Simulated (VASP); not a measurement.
# MgSi64 (a cell with a defect) in VASP: single point with PBEsol

Aim: the single point of MgSi64 (a cell with a defect) with PBEsol.

Program: VASP 6.6.1. These are calculated values, not measurements. Logs are shortened: lines on timing, memory, paths and dates and some standing lists are left out, and cuts for length are marked.

### 1 The cell of the first run

The cell holds a defect, 65 atoms: a = 10.866 Å, b = 10.866 Å, c = 10.866 Å, α = 90.00°, β = 90.00°, γ = 90.00°.

### 2 Single point, PBEsol

INCAR reads:

```
  PREC = Accurate
  ENCUT = 400
  EDIFF = 1E-6
  ISMEAR = -1
  SIGMA = 0.05
  LREAL = Auto
  LASPH = T
  NELM = 120
  ALGO = Normal
  ISIF = 2
  LWAVE = F
  LCHARG = F
  GGA = PS
  NBANDS = 167
  NELECT = 256.0
  ISYM = -1
  GGA_COMPAT = F
```

KPOINTS reads:

```
explicit points
1
Reciprocal
  0.25000000   0.25000000   0.25000000 1
```

POSCAR reads:

```
MgSi64
1.0
   10.8655790000      0.0000000000      0.0000000000
    0.0000000000     10.8655790000      0.0000000000
    0.0000000000      0.0000000000     10.8655790000
Si Mg
64 1
Direct
    0.9991940000      0.9987610000      0.9993800000
    0.9983150000      0.9978310000      0.4982100000
    0.9983100000      0.4975470000      0.9984930000
    0.9996740000      0.5006400000      0.5012680000
    0.4980120000      0.9978470000      0.9984930000
    0.5010790000      0.9992560000      0.5012690000
    0.5010830000      0.5006480000      0.9998710000
    0.5094690000      0.5089480000      0.5096040000
    0.1239470000      0.1235660000      0.1241910000
    0.1185120000      0.1182080000      0.6308740000
    0.1185400000      0.6302650000      0.1188090000
    0.1248490000      0.6250970000      0.6257350000
    0.6305850000      0.1182200000      0.1187900000
    0.6255080000      0.1244340000      0.6257430000
    0.6255150000      0.6251300000      0.1250570000
    0.6330780000      0.6327660000      0.6333500000
    0.2480300000      0.2475760000      0.9990060000
    0.2423270000      0.2418750000      0.5075250000
    0.2506290000      0.7506440000      0.9985930000
    0.2488740000      0.7502850000      0.5015480000
    0.7510270000      0.2502430000      0.9985950000
    0.7507040000      0.2484240000      0.5015420000
    0.7500570000      0.7496100000      0.0002500000
    0.7521320000      0.7517230000      0.4990600000
    0.3743780000      0.3740260000      0.1207400000
    0.3755240000      0.3751020000      0.6295370000
    0.3748720000      0.8741460000      0.1254830000
    0.3753180000      0.8749390000      0.6250520000
    0.8745520000      0.3744720000      0.1254870000
    0.8752800000      0.3749550000      0.6250500000
    0.8749050000      0.8746110000      0.1249360000
    0.8755720000      0.8751550000      0.6262550000
    0.2480210000      0.9983940000      0.2482260000
    0.2506150000      0.9980120000      0.7512420000
    0.2423280000      0.5068890000      0.2425210000
    0.2488680000      0.5008910000      0.7509140000
    0.7510010000      0.9980210000      0.2508480000
    0.7500320000      0.9996320000      0.7502440000
    0.7506800000      0.5009040000      0.2490710000
    0.7520950000      0.4984560000      0.7523190000
    0.3743920000      0.1201430000      0.3746420000
    0.3748860000      0.1248270000      0.8747740000
    0.3755380000      0.6289180000      0.3757700000
    0.3753320000      0.6244240000      0.8755340000
    0.8745600000      0.1248240000      0.3751240000
    0.8749310000      0.1243140000      0.8751990000
    0.8753010000      0.6244280000      0.3755550000
    0.8755800000      0.6255890000      0.8757880000
    0.9987500000      0.2475870000      0.2482490000
    0.9983060000      0.2502550000      0.7512870000
    0.9983090000      0.7506850000      0.2508510000
    0.0000360000      0.7496070000      0.7502480000
    0.5072450000      0.2419400000      0.2425480000
    0.5012970000      0.2484370000      0.7509180000
    0.5013050000      0.7502920000      0.2490870000
    0.4987940000      0.7517600000      0.7523650000
    0.1205410000      0.3739720000      0.3746090000
    0.1252920000      0.3744260000      0.8747670000
    0.1252910000      0.8741180000      0.3750700000
    0.1247420000      0.8745480000      0.8751390000
    0.6293440000      0.3750680000      0.3757270000
    0.6248430000      0.3749220000      0.8754960000
    0.6248500000      0.8748990000      0.3755400000
    0.6260560000      0.8751350000      0.8757790000
    0.3758690000      0.3755110000      0.3761390000
```

Potentials or basis: VASP PAW PBE potentials, release 64 (Si, Mg).

Run with:

```bash
cat potpaw_PBE.64/Si/POTCAR potpaw_PBE.64/Mg/POTCAR > POTCAR
mpirun -np 1 vasp_std > vasp.out
```

OUTCAR:

```text
PREC = Accurate
   ENCUT = 400
   EDIFF = 1E-6
   ISMEAR = -1
   LREAL = Auto
   LASPH = T
   NELM = 120
   ISIF = 2
   GGA = PS
   NELECT = 256.0
   ISYM = -1

 ion  position               nearest neighbor table
   1  0.999  0.999  0.999-  31 2.35  46 2.35  60 2.35   9 2.35
   2  0.998  0.998  0.498-  32 2.34  10 2.34  59 2.35  45 2.35
   3  0.998  0.498  0.998-  48 2.34  11 2.34  29 2.35  58 2.35
   4  1.000  0.501  0.501-  30 2.35  47 2.35  12 2.35  57 2.35
   5  0.498  0.998  0.998-  64 2.34  13 2.34  42 2.35  27 2.35
   6  0.501  0.999  0.501-  63 2.35  28 2.35  14 2.35  41 2.35
   7  0.501  0.501  1.000-  62 2.35  44 2.35  15 2.35  25 2.35
   8  0.509  0.509  0.510-  16 2.33  61 2.43  26 2.44  43 2.44  65 2.51
   9  0.124  0.124  0.124-  49 2.34  17 2.34  33 2.34   1 2.35
  10  0.119  0.118  0.631-  18 2.33  50 2.34  34 2.34   2 2.34
  11  0.119  0.630  0.119-  35 2.33  19 2.34  51 2.34   3 2.34
  12  0.125  0.625  0.626-  20 2.34  36 2.34  52 2.35   4 2.35
  13  0.631  0.118  0.119-  53 2.33  21 2.34  37 2.34   5 2.34
  14  0.626  0.124  0.626-  22 2.34  54 2.34  38 2.35   6 2.35
  15  0.626  0.625  0.125-  55 2.34  39 2.34  23 2.35   7 2.35
  16  0.633  0.633  0.633-   8 2.33  56 2.34  40 2.34  24 2.34
  17  0.248  0.248  0.999-   9 2.34  58 2.35  42 2.35  25 2.35
  18  0.242  0.242  0.508-  10 2.33  41 2.43  57 2.43  26 2.44  65 2.50
  19  0.251  0.751  0.999-  11 2.34  60 2.34  44 2.35  27 2.35
  20  0.249  0.750  0.502-  12 2.34  43 2.35  59 2.35  28 2.35
  21  0.751  0.250  0.999-  13 2.34  46 2.34  62 2.35  29 2.35
  22  0.751  0.248  0.502-  14 2.34  61 2.35  45 2.35  30 2.35
  23  0.750  0.750  0.000-  15 2.35  64 2.35  48 2.35  31 2.35
  24  0.752  0.752  0.499-  16 2.34  47 2.35  63 2.35  32 2.35
  25  0.374  0.374  0.121-   7 2.35  17 2.35  35 2.43  53 2.43  65 2.78
  26  0.376  0.375  0.630-  54 2.35  36 2.35   8 2.44  18 2.44  65 2.75
  27  0.375  0.874  0.125-   5 2.35  33 2.35  55 2.35  19 2.35
  28  0.375  0.875  0.625-   6 2.35  34 2.35  56 2.35  20 2.35
  29  0.875  0.374  0.125-   3 2.35  49 2.35  39 2.35  21 2.35
  30  0.875  0.375  0.625-   4 2.35  50 2.35  40 2.35  22 2.35
  31  0.875  0.875  0.125-  37 2.34  51 2.34   1 2.35  23 2.35
  32  0.876  0.875  0.626-   2 2.34  52 2.35  38 2.35  24 2.35
  33  0.248  0.998  0.248-   9 2.34  27 2.35  59 2.35  41 2.35
  34  0.251  0.998  0.751-  10 2.34  60 2.34  28 2.35  42 2.35
  35  0.242  0.507  0.243-  11 2.33  25 2.43  57 2.43  43 2.44  65 2.50
  36  0.249  0.501  0.751-  12 2.34  26 2.35  58 2.35  44 2.35
  37  0.751  0.998  0.251-  13 2.34  31 2.34  63 2.35  45 2.35
  38  0.750  1.000  0.750-  14 2.35  32 2.35  64 2.35  46 2.35
  39  0.751  0.501  0.249-  15 2.34  61 2.35  29 2.35  47 2.35
  40  0.752  0.498  0.752-  16 2.34  30 2.35  62 2.35  48 2.35
  41  0.374  0.120  0.375-   6 2.35  33 2.35  18 2.43  53 2.43  65 2.77
  42  0.375  0.125  0.875-   5 2.35  17 2.35  54 2.35  34 2.35
  43  0.376  0.629  0.376-  20 2.35  55 2.35   8 2.44  35 2.44  65 2.75
  44  0.375  0.624  0.876-   7 2.35  19 2.35  56 2.35  36 2.35
  45  0.875  0.125  0.375-  49 2.35   2 2.35  22 2.35  37 2.35
  46  0.875  0.124  0.875-  50 2.34  21 2.34   1 2.35  38 2.35
  47  0.875  0.624  0.376-   4 2.35  51 2.35  24 2.35  39 2.35
  48  0.876  0.626  0.876-   3 2.34  23 2.35  52 2.35  40 2.35
  49  0.999  0.248  0.248-   9 2.34  45 2.35  29 2.35  57 2.35
  50  0.998  0.250  0.751-  10 2.34  46 2.34  30 2.35  58 2.35
  51  0.998  0.751  0.251-  11 2.34  31 2.34  47 2.35  59 2.35
  52  0.000  0.750  0.750-  12 2.35  32 2.35  48 2.35  60 2.35
  53  0.507  0.242  0.243-  13 2.33  41 2.43  25 2.43  61 2.44  65 2.50
  54  0.501  0.248  0.751-  14 2.34  26 2.35  42 2.35  62 2.35
  55  0.501  0.750  0.249-  15 2.34  43 2.35  27 2.35  63 2.35
  56  0.499  0.752  0.752-  16 2.34  44 2.35  28 2.35  64 2.35
  57  0.121  0.374  0.375-   4 2.35  49 2.35  35 2.43  18 2.43  65 2.77
  58  0.125  0.374  0.875-  17 2.35   3 2.35  36 2.35  50 2.35
  59  0.125  0.874  0.375-   2 2.35  33 2.35  20 2.35  51 2.35
  60  0.125  0.875  0.875-  34 2.34  19 2.34   1 2.35  52 2.35
  61  0.629  0.375  0.376-  22 2.35  39 2.35   8 2.43  53 2.44  65 2.75
  62  0.625  0.375  0.875-   7 2.35  21 2.35  40 2.35  54 2.35
  63  0.625  0.875  0.376-   6 2.35  37 2.35  24 2.35  55 2.35
  64  0.626  0.875  0.876-   5 2.34  23 2.35  38 2.35  56 2.35
  65  0.376  0.376  0.376-  35 2.50  53 2.50  18 2.50   8 2.51  26 2.75  43 2.75  61 2.75  57 2.77
                            41 2.77  25 2.78

IMPORTANT INFORMATION: All symmetrisations will be switched off!
NOSYMM: (Re-)initialisation of all symmetry stuff for point group C_1.

----------------------------------------------------------------------------------------

                                     Primitive cell

  volume of cell :    1282.7990

  direct lattice vectors                    reciprocal lattice vectors
    10.865579000  0.000000000  0.000000000     0.092033752  0.000000000  0.000000000
     0.000000000 10.865579000  0.000000000     0.000000000  0.092033752  0.000000000
     0.000000000  0.000000000 10.865579000     0.000000000  0.000000000  0.092033752

  length of vectors
    10.865579000 10.865579000 10.865579000     0.092033752  0.092033752  0.092033752

  position of ions in fractional coordinates (direct lattice)
     0.999194000  0.998761000  0.999380000
     0.998315000  0.997831000  0.498210000
     0.998310000  0.497547000  0.998493000
     0.999674000  0.500640000  0.501268000
     0.498012000  0.997847000  0.998493000
     0.501079000  0.999256000  0.501269000
[... 57 lines left out ...]
     0.626056000  0.875135000  0.875779000
     0.375869000  0.375511000  0.376139000

  ion indices of the primitive-cell ions
   primitive index   ion index
                 1           1
                 2           2
                 3           3
                 4           4
                 5           5
                 6           6
[... 57 lines left out ...]
                64          64
                65          65

----------------------------------------------------------------------------------------

 KPOINTS: explicit points

Read explicit list of k-points.

 Found      1 k-points:

 Following reciprocal coordinates:
            Coordinates               Weight
  0.250000  0.250000  0.250000      1.000000
   k-points           NKPTS =      1   k-points in BZ     NKDIM =      1   number of bands    NBANDS=    167
   number of dos      NEDOS =    301   number of ions     NIONS =     65
   total plane-waves  NPLWV = 373248
   dimension x,y,z NGX =    72 NGY =   72 NGZ =   72
   dimension x,y,z NGXF=   144 NGYF=  144 NGZF=  144
   ions per type =              64   1
   NGX,Y,Z   is equivalent  to a cutoff of  11.02, 11.02, 11.02 a.u.
   NGXF,Y,Z  is equivalent  to a cutoff of  22.03, 22.03, 22.03 a.u.
 SYSTEM =  unknown system
   PREC   = accura    normal or accurate (medium, high low for compatibility)
   ISTART =      0    job   : 0-new  1-cont  2-samecut
   ICHARG =      2    charge: 1-file 2-atom 10-const
   ISPIN  =      1    spin polarized calculation?
   LNONCOLLINEAR =      F non collinear calculations
   LSORBIT =      F    spin-orbit coupling
   LASPH  =      T    aspherical Exc in radial PAW
   ENCUT  =  400.0 eV  29.40 Ry    5.42 a.u.  17.72 17.72 17.72*2*pi/ulx,y,z
   NELM   =    120;   NELMIN=  2; NELMDL= -5     # of ELM steps
   EDIFF  = 0.1E-05   stopping-criterion for ELM
   LREAL  =      T    real-space projection
   EDIFFG = 0.1E-04   stopping-criterion for IOM
   NSW    =      0    number of steps for IOM
   IBRION =     -1    ionic relax: 0-MD 1-quasi-New 2-CG
   NFREE  =      0    steps in history (QN), initial steepest desc. (CG)
   ISIF   =      2    stress and relaxation
   ISYM   =     -1    0-nonsym 1-usesym 2-fastsym
   POTIM  = 0.5000    time-step for ionic-motion
   TEBEG  =    0.0;   TEEND  =   0.0 temperature during run
   PSTRESS=    0.0 pullay stress
   NELECT =     256.0000    total number of electrons
   NUPDOWN=      -1.0000    fix difference up-down
   EMIN   =  10.00;   EMAX   =-10.00  energy-range for DOS
   EFERMI =   0.00;   METHOD = LEGACY
   ISMEAR =    -1;   SIGMA  =   0.05  broadening in eV -4-tet -1-fermi 0-gaus
   EFERMI_NEDOS =   21; number of points for ismear=-14 and -15
   IALGO  =     38    algorithm
   IMIX   =      4    mixing-type and parameters
     AMIX     =   0.40;   BMIX     =  1.00
     AMIX_MAG =   1.60;   BMIX_MAG =  1.00
  volume/ion in A,a.u.               =      19.74       133.18
  Fermi-wavevector in a.u.,A,eV,Ry     =   0.956684  1.807871 12.452660  0.915245
  Thomas-Fermi vector in A             =   2.085634
   LORBIT       =      0    0 simple, 1 ext, 2 COOP (PROOUT), +10 PAW based schemes
   GGA     = PS    functional components
   LHFCALC =     F    Hartree Fock is set to
   AEXX    =    0.0000 exact exchange contribution
   IVDW    =     0    specifies the selected vdW correction
   LEPSILON=     F    determine dielectric tensor
   LRPA    =     F    only Hartree local field effects (RPA)
 non-spin polarized calculation
  energy-cutoff  :      400.00
  volume of cell :     1282.80
 maximum number of plane-waves:     23294
 NGX is ok and might be reduce to    70

 number of electron     255.9999968 magnetization

 Free energy of the ion-electron system (eV)
  ---------------------------------------------------
  ext. energy  EPLUGINS =         0.00000000
  ---------------------------------------------------
  free energy    TOTEN  =      -380.43343982 eV

  energy without entropy =     -380.43313571  energy(sigma->0) =     -380.43328777

 E-fermi :   6.0330     XC(G=0):  -9.5717

 val. band max:        5.5565753105   @ k =   0.2500   0.2500   0.2500
 cond. band min:       6.4845816391   @ k =   0.2500   0.2500   0.2500
 fundamental gap:      0.9280063285
 Fermi energy:         6.0330225833

 k-point     1 :       0.2500    0.2500    0.2500
  band No.  band energies     occupation
      1      -5.9634      2.00000
      2      -5.4745      2.00000
      3      -5.3776      2.00000
      4      -5.3775      2.00000
      5      -4.9328      2.00000
      6      -4.8648      2.00000
[... 132 lines left out ...]
    139       7.5422      0.00000
    140       7.6645      0.00000
 [bands above 140 left out]

------------------------ aborting loop because EDIFF is reached ----------------------------------------

  FORCE on cell =-STRESS in cart. coord.  units (eV):
  Direction    XX          YY          ZZ          XY          YZ          ZX
  --------------------------------------------------------------------------------------
  -------------------------------------------------------------------------------------
  Total      -11.1825033    -11.1860665    -11.1860435     -9.4681136     -9.4566285     -9.4732282
  in kB      -13.9666096    -13.9710600    -13.9710313    -11.8253886    -11.8110441    -11.8317766
  external PRESSURE =     -13.9695670 kB  Pullay stress =       0.0000000 kB

 VOLUME and BASIS-vectors are now :
 -----------------------------------------------------------------------------
  energy-cutoff  :      400.00
  volume of cell :     1282.80
      direct lattice vectors                 reciprocal lattice vectors
    10.865579000  0.000000000  0.000000000     0.092033752  0.000000000  0.000000000
     0.000000000 10.865579000  0.000000000     0.000000000  0.092033752  0.000000000
     0.000000000  0.000000000 10.865579000     0.000000000  0.000000000  0.092033752

 POSITION                                       TOTAL-FORCE (eV/Angst)
 -----------------------------------------------------------------------------------
     10.85682     10.85212     10.85884         0.000432      0.001591      0.000781
     10.84727     10.84201      5.41334        -0.001079      0.000797     -0.000768
     10.84722      5.40614     10.84920         0.000341      0.001161      0.000943
     10.86204      5.43974      5.44657         0.001658      0.001376      0.000337
      5.41119     10.84219     10.84920        -0.000380      0.000094      0.000072
      5.44451     10.85750      5.44658        -0.000559      0.000825      0.000357
[... 57 lines left out ...]
      6.80246      9.50885      9.51585        -0.000461      0.000832     -0.000588
      4.08403      4.08014      4.08697         0.000027     -0.000231      0.000519
 -----------------------------------------------------------------------------------
    total drift:                               -0.002311     -0.011515     -0.000765

  FREE ENERGIE OF THE ION-ELECTRON SYSTEM (eV)
  ---------------------------------------------------
  free  energy   TOTEN  =      -380.4334398243 eV

  energy  without entropy=     -380.4331357120  energy(sigma->0) =     -380.43328777
```

Run time: 6.8 min. Hardware: 1 thread of Intel Xeon 8259CL, shared host; peak memory 0.76 GiB.

Results:

* Free energy: -380.4334 eV
* Largest force: 0.009 eV/Å

Forces on the atoms (eV/Å):
```
Si   0.000  0.002  0.001
Si  -0.001  0.001 -0.001
Si   0.000  0.001  0.001
Si   0.002  0.001  0.000
Si   0.000  0.000  0.000
Si  -0.001  0.001  0.000
Si   0.000  0.001  0.001
Si   0.000  0.006  0.005
Si   0.000 -0.001 -0.001
Si   0.001 -0.001 -0.002
Si   0.002 -0.003  0.000
Si  -0.001  0.000  0.001
Si   0.000 -0.001  0.001
Si  -0.001  0.000  0.000
Si   0.000 -0.001  0.000
Si   0.002  0.000  0.000
Si   0.000  0.000  0.001
Si  -0.005  0.000  0.002
Si   0.000  0.000  0.001
Si   0.000 -0.001 -0.001
Si   0.001  0.001  0.001
Si   0.000  0.001  0.000
Si  -0.001  0.000 -0.001
Si   0.000  0.001  0.001
Si   0.002 -0.001  0.003
Si   0.002  0.001 -0.003
Si   0.001  0.000 -0.001
Si  -0.001  0.000  0.000
Si  -0.001 -0.001 -0.001
Si  -0.001 -0.001 -0.001
Si   0.001 -0.002  0.000
Si  -0.001  0.000 -0.001
Si   0.000  0.000  0.001
Si   0.000 -0.001  0.001
Si  -0.007  0.005 -0.002
Si   0.000  0.000 -0.001
Si   0.001  0.000  0.001
Si  -0.001 -0.001  0.000
Si   0.001  0.000  0.001
Si   0.001  0.002  0.002
Si   0.001  0.000 -0.001
Si   0.000  0.001  0.000
Si   0.001 -0.005 -0.001
Si  -0.002  0.000  0.000
Si  -0.001 -0.001 -0.001
Si   0.000 -0.001 -0.001
Si  -0.001 -0.001 -0.001
Si   0.000  0.000 -0.001
Si   0.001  0.001  0.000
Si   0.002  0.001  0.000
Si   0.002 -0.001  0.000
Si  -0.001 -0.001  0.000
Si   0.002 -0.003 -0.004
Si   0.000  0.001  0.000
Si   0.000  0.000  0.000
Si   0.000  0.000  0.000
Si   0.004  0.000  0.000
Si  -0.001  0.000 -0.001
Si  -0.001  0.000  0.000
Si   0.000 -0.001  0.000
Si  -0.003  0.002  0.000
Si   0.000  0.000  0.000
Si   0.000  0.000  0.000
Si   0.000  0.001 -0.001
Mg   0.000  0.000  0.001
```

Caveat: the cell carries a net charge on a neutralising background, which shifts energy and pressure; the cell is charged against a uniform background, so pressure and absolute levels hang on convention; the PAW data sets were made with another functional, which shifts forces and pressure a little.
